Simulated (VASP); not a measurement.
# B16CN16O in VASP: notebook, part 3 of 3

VASP 6.6.1.

**4. Single point, PBE**

INCAR

```
PREC = Accurate
ENCUT = 520
EDIFF = 1E-6
ISMEAR = 0
SIGMA = 0.05
LREAL = Auto
LASPH = True
NELM = 120
ALGO = Normal
ISIF = 2
LWAVE = False
LCHARG = False
GGA = PE
NBANDS = 92
GGA_COMPAT = False
NELMDL = -8
```

KPOINTS

```
Automatic mesh
0
Gamma
  1 1 1
```

POSCAR

```
B16CN16O
1.0
   10.0400000000      0.0000000000      0.0000000000
   -5.0200000000      8.6948950000      0.0000000000
    0.0000000000      0.0000000000     11.0000000000
B N C O
16 16 1 1
Direct
    0.0000164622      0.0003550359      0.0805898182
    0.0000080729      0.2503894527      0.0807917273
    0.0000016869      0.5003816607      0.0806932727
    0.0000133896      0.7503413210      0.0805256364
    0.2500079969      0.0003468702      0.0806400000
    0.2500082182      0.2503678308      0.0807126364
    0.2499845398      0.5003702747      0.0807793636
    0.2499859524      0.7503599526      0.0807270000
    0.5000005724      0.0003668819      0.0807940909
    0.5000188703      0.2503640354      0.0806938182
    0.5000169634      0.5003584287      0.0806119091
    0.4999773179      0.7503604126      0.0808077273
    0.7500120704      0.0003920691      0.0808133636
    0.7500134646      0.2503837022      0.0807730909
    0.7500303802      0.5003721149      0.0805623636
    0.7500415540      0.7503313151      0.0805716364
    0.1666776904      0.0836998032      0.0806614545
    0.1666730122      0.3337004070      0.0807736364
    0.1666728274      0.5837004357      0.0807252727
    0.1666765466      0.8337014996      0.0805507273
    0.4166763607      0.0836985381      0.0807202727
    0.4166729608      0.3336959216      0.0806734545
    0.4166751183      0.5837004357      0.0808002727
    0.4166747722      0.8336995444      0.0808132727
    0.6666740965      0.0836981930      0.0808370909
    0.6666742567      0.3336989118      0.0806823636
    0.6666674343      0.5836920400      0.0804026364
    0.6666817226      0.8336925288      0.0809152727
    0.9166733110      0.0836976180      0.0808054545
    0.9166730852      0.3337007520      0.0807710909
    0.9166714586      0.5836971004      0.0804622727
    0.9166857419      0.8337049499      0.0803773636
    0.8037605436      0.7606348323      0.4154008182
    0.7438195106      0.8115149177      0.4698128182
```

Potentials or basis: VASP PAW PBE potentials, release 64 (B, N, C, O).

Command:

```console
cat potpaw_PBE.64/B/POTCAR potpaw_PBE.64/N/POTCAR potpaw_PBE.64/C/POTCAR potpaw_PBE.64/O/POTCAR > POTCAR
mpirun -np 1 vasp_gam > vasp.out
```

OUTCAR:

```text
PREC = Accurate
   ENCUT = 520
   EDIFF = 1E-6
   ISMEAR = 0
   LREAL = Auto
   LASPH = True
   NELM = 120
   ISIF = 2
   GGA = PE
   NELMDL = -8

 ion  position               nearest neighbor table
   1  0.000  0.000  0.081-  32 1.45  17 1.45  29 1.45
   2  0.000  0.250  0.081-  30 1.45  18 1.45  29 1.45
   3  0.000  0.500  0.081-  31 1.45  19 1.45  30 1.45
   4  0.000  0.750  0.081-  31 1.45  20 1.45  32 1.45
   5  0.250  0.000  0.081-  20 1.45  21 1.45  17 1.45
   6  0.250  0.250  0.081-  22 1.45  18 1.45  17 1.45
[... 24 lines left out ...]
  31  0.917  0.584  0.080-  15 1.45   4 1.45   3 1.45
  32  0.917  0.834  0.080-  16 1.45   1 1.45   4 1.45
  33  0.804  0.761  0.415-  34 1.14
  34  0.744  0.812  0.470-  33 1.14

  LATTYP: Found a hexagonal cell.
 ALAT       =    10.0400000000
 C/A-ratio  =     1.0956175299

  Lattice vectors:

 A1 = (  10.0400000000,   0.0000000000,   0.0000000000)
 A2 = (  -5.0200000000,   8.6948950000,   0.0000000000)
 A3 = (   0.0000000000,   0.0000000000,  11.0000000000)

[... 219 lines left out ...]
 fundamental gap:      4.5996770237
 Fermi energy:        -3.8057784361

 k-point     1 :       0.0000    0.0000    0.0000
  band No.  band energies     occupation
      1     -26.7789      2.00000
      2     -20.8312      2.00000
      3     -19.6879      2.00000
      4     -19.6873      2.00000
      5     -19.6857      2.00000
      6     -19.6838      2.00000
[... 73 lines left out ...]
     80       2.5146      0.00000
     81       2.5174      0.00000
 [bands above 81 left out]

------------------------ aborting loop because EDIFF is reached ----------------------------------------

  FORCE on cell =-STRESS in cart. coord.  units (eV):
  Direction    XX          YY          ZZ          XY          YZ          ZX
  --------------------------------------------------------------------------------------
  -------------------------------------------------------------------------------------
  Total        2.0830708      1.6369556     -0.0471764     -0.3124753      0.2089226     -0.4173460
  in kB        3.4755526      2.7312203     -0.0787127     -0.5213574      0.3485823     -0.6963316
  external PRESSURE =       2.0426867 kB  Pullay stress =       0.0000000 kB

 VOLUME and BASIS-vectors are now :
 -----------------------------------------------------------------------------
  energy-cutoff  :      520.00
  volume of cell :      960.26
      direct lattice vectors                 reciprocal lattice vectors
    10.040000000  0.000000000  0.000000000     0.099601594  0.057505007  0.000000000
    -5.020000000  8.694895000  0.000000000     0.000000000  0.115010014  0.000000000
     0.000000000  0.000000000 11.000000000     0.000000000  0.000000000  0.090909091

 POSITION                                       TOTAL-FORCE (eV/Angst)
 -----------------------------------------------------------------------------------
     -0.00162      0.00309      0.88649         0.002115     -0.008857     -0.002224
     -1.25687      2.17711      0.88871        -0.000415     -0.002688      0.000675
     -2.51190      4.35077      0.88763        -0.006598      0.001508     -0.000787
     -3.76658      6.52414      0.88578        -0.008195     -0.002867      0.009871
      2.50834      0.00302      0.88704        -0.001445     -0.002666      0.001778
      1.25324      2.17692      0.88784         0.001182     -0.003534      0.000119
[... 26 lines left out ...]
      4.25137      6.61364      4.56941         0.709989     -0.373836     -0.494165
      3.39414      7.05604      5.16794        -0.715876      0.372041      0.494779
 -----------------------------------------------------------------------------------
    total drift:                                0.010293     -0.023431      0.020761

  FREE ENERGIE OF THE ION-ELECTRON SYSTEM (eV)
  ---------------------------------------------------
  free  energy   TOTEN  =      -296.1381856540 eV

  energy  without entropy=     -296.1381856540  energy(sigma->0) =     -296.13818565
```

Wall time 5.6 min (1 thread of Intel Xeon (Emerald Rapids), shared host); peak memory 1 GiB.

What came out:

- Free energy: -296.1382 eV
- Largest force: 0.946 eV/Å
- Band gap on the k mesh: 4.60 eV

Forces in eV/Å, atoms in the order of the input:
```
B    0.002 -0.009 -0.002
B    0.000 -0.003  0.001
B   -0.007  0.002 -0.001
B   -0.008 -0.003  0.010
B   -0.001 -0.003  0.002
B    0.001 -0.004  0.000
B    0.003  0.000  0.001
B    0.001  0.002 -0.002
B    0.003 -0.002  0.001
B    0.002 -0.001  0.000
B   -0.001  0.001 -0.002
B    0.004  0.001  0.004
B    0.000 -0.005  0.002
B    0.001 -0.002  0.001
B    0.007  0.004  0.005
B    0.003  0.006 -0.009
N    0.000  0.004 -0.001
N    0.000  0.001  0.000
N    0.001  0.000  0.001
N    0.003  0.001  0.001
N    0.000  0.001  0.000
N   -0.001  0.001  0.000
N   -0.001 -0.002 -0.001
N   -0.002  0.000 -0.001
N   -0.001  0.002 -0.002
N   -0.002  0.000 -0.001
N   -0.003 -0.001  0.005
N    0.001  0.000  0.002
N    0.000  0.004  0.001
N    0.001  0.000  0.000
N    0.003 -0.001 -0.006
N   -0.003  0.005 -0.009
C    0.710 -0.374 -0.494
O   -0.716  0.372  0.495
```

Levels at points of the mesh, in eV from the valence-band top:
```csv
k point,band 66,band 67,band 68,band 69,band 70,band 71,band 72,band 73
"(0.00, 0.00, 0.00)",-0.21,0.00,0.00,0.00,4.60,4.61,5.50,5.69
```

Caveat: the k points lie up to 0.72 Å⁻¹ apart; there is no dipole correction, which matters where the two faces differ.

**5. Single point, PBE**

INCAR

```
SYSTEM = B16CN16O
ALGO = Normal
EDIFF = 1E-6
ENCUT = 520
GGA = PE
GGA_COMPAT = .FALSE.
ISIF = 2
ISMEAR = 0
LASPH = .TRUE.
LCHARG = .FALSE.
LREAL = Auto
LWAVE = .FALSE.
NBANDS = 92
NELM = 120
NELMDL = -8
PREC = Accurate
SIGMA = 0.05
```

KPOINTS

```
k-points
0
G
  1 1 1
  0 0 0
```

POSCAR

```
B16CN16O
1.0
   10.0400000000      0.0000000000      0.0000000000
   -5.0200000000      8.6948950000      0.0000000000
    0.0000000000      0.0000000000     11.0000000000
B N C O
16 16 1 1
Direct
    0.0000164870      0.0003598663      0.0806140000
    0.0000082721      0.2503894527      0.0807925455
    0.0000049430      0.5003812007      0.0806791818
    0.0000189703      0.7503391358      0.0805218182
    0.2500089466      0.0003461801      0.0806263636
    0.2500081310      0.2503702460      0.0807211818
    0.2499853294      0.5003716549      0.0807744545
    0.2499871548      0.7503585725      0.0807059091
    0.5000010889      0.0003649268      0.0807814545
    0.5000176443      0.2503635754      0.0806930909
    0.5000130830      0.5003592338      0.0806320909
    0.4999778888      0.7503607577      0.0808058182
    0.7500106369      0.0003899990      0.0808154545
    0.7500145212      0.2503816320      0.0807645455
    0.7500302148      0.5003703898      0.0805610909
    0.7500342421      0.7503344204      0.0805985455
    0.1666771770      0.0836995731      0.0806752727
    0.1666729126      0.3337004070      0.0807761818
    0.1666729270      0.5837004357      0.0807031818
    0.1666776042      0.8337024196      0.0805108182
    0.4166766749      0.0836987681      0.0807090909
    0.4166729916      0.3336963816      0.0806837273
    0.4166748195      0.5837004357      0.0807993636
    0.4166746151      0.8336994294      0.0807973636
    0.6666742382      0.0836980780      0.0808278182
    0.6666741263      0.3336984518      0.0806780000
    0.6666683924      0.5836929601      0.0804471818
    0.6666809299      0.8336933338      0.0809092727
    0.9166733685      0.0836977330      0.0808120909
    0.9166732844      0.3337007520      0.0807626364
    0.9166707572      0.5836962954      0.0804408182
    0.9166854769      0.8337032247      0.0804390909
    0.8245938106      0.7606348323      0.4154008182
    0.7646527776      0.8115149177      0.4698128182
```

Command:

```console
cat potpaw_PBE.64/B/POTCAR potpaw_PBE.64/N/POTCAR potpaw_PBE.64/C/POTCAR potpaw_PBE.64/O/POTCAR > POTCAR
mpirun -np 1 vasp_gam > vasp.out
```

It took 8.5 min on 1 thread of Intel Xeon 8481C, shared host; peak memory 0.98 GiB.

Results (log left out):

- Free energy: -296.1383 eV
- Largest force: 0.942 eV/Å
- Band gap on the k mesh: 4.60 eV

Forces on the atoms (eV/Å):
```
B    0.003 -0.008 -0.003
B   -0.001 -0.002  0.001
B   -0.008  0.002 -0.001
B   -0.007 -0.005  0.013
B   -0.002 -0.004  0.002
B    0.001 -0.004  0.000
B    0.002  0.000  0.000
B    0.000  0.002 -0.003
B    0.003 -0.002  0.001
B    0.003 -0.001  0.000
B   -0.002  0.000 -0.002
B    0.004  0.001  0.004
B   -0.001 -0.005  0.002
B    0.001 -0.002  0.001
B    0.011  0.004  0.006
B    0.002  0.006 -0.013
N    0.000  0.004 -0.001
N    0.000  0.001  0.000
N    0.002  0.000  0.001
N    0.003  0.001  0.001
N   -0.001  0.002 -0.001
N   -0.001  0.002  0.000
N   -0.001 -0.002 -0.002
N   -0.002  0.000 -0.001
N   -0.001  0.002 -0.002
N   -0.002  0.000 -0.001
N   -0.004  0.000  0.007
N    0.001 -0.001  0.002
N    0.000  0.003  0.001
N    0.001 -0.001 -0.001
N    0.003 -0.001 -0.008
N   -0.005  0.005 -0.009
C    0.710 -0.367 -0.489
O   -0.711  0.371  0.494
```

Levels at points of the mesh, in eV from the valence-band top:
| k point | band 66 | band 67 | band 68 | band 69 | band 70 | band 71 | band 72 | band 73 |
| --- | --- | --- | --- | --- | --- | --- | --- | --- |
| (0.00, 0.00, 0.00) | -0.21 | 0.00 | 0.00 | 0.00 | 4.60 | 4.61 | 5.50 | 5.69 |

Caveat: the k points lie up to 0.72 Å⁻¹ apart; there is no dipole correction, which matters where the two faces differ.

**6. The runs side by side**

| cell | gap on the mesh (eV) | largest force (eV/Å) |
| --- | --- | --- |
| as given, atomic positions A | 4.60 | 0.95 |
| as given, atomic positions B | 4.60 | 0.94 |
| as given, atomic positions C | 4.60 | 0.95 |
| as given, atomic positions D | 4.60 | 0.94 |

Alike in all rows: task single point; level PBE; potentials or basis VASP PAW PBE potentials, release 64 (B, N, C, O); no spin polarisation; k mesh 1 × 1 × 1; cutoff (eV) 520; smearing gaussian 0.05 eV.

Caveats: all runs use coarse meshes; there is no dipole correction, which matters where the two faces differ.

Total energies depend on the potentials used, so only differences within one code and one set of settings carry meaning.
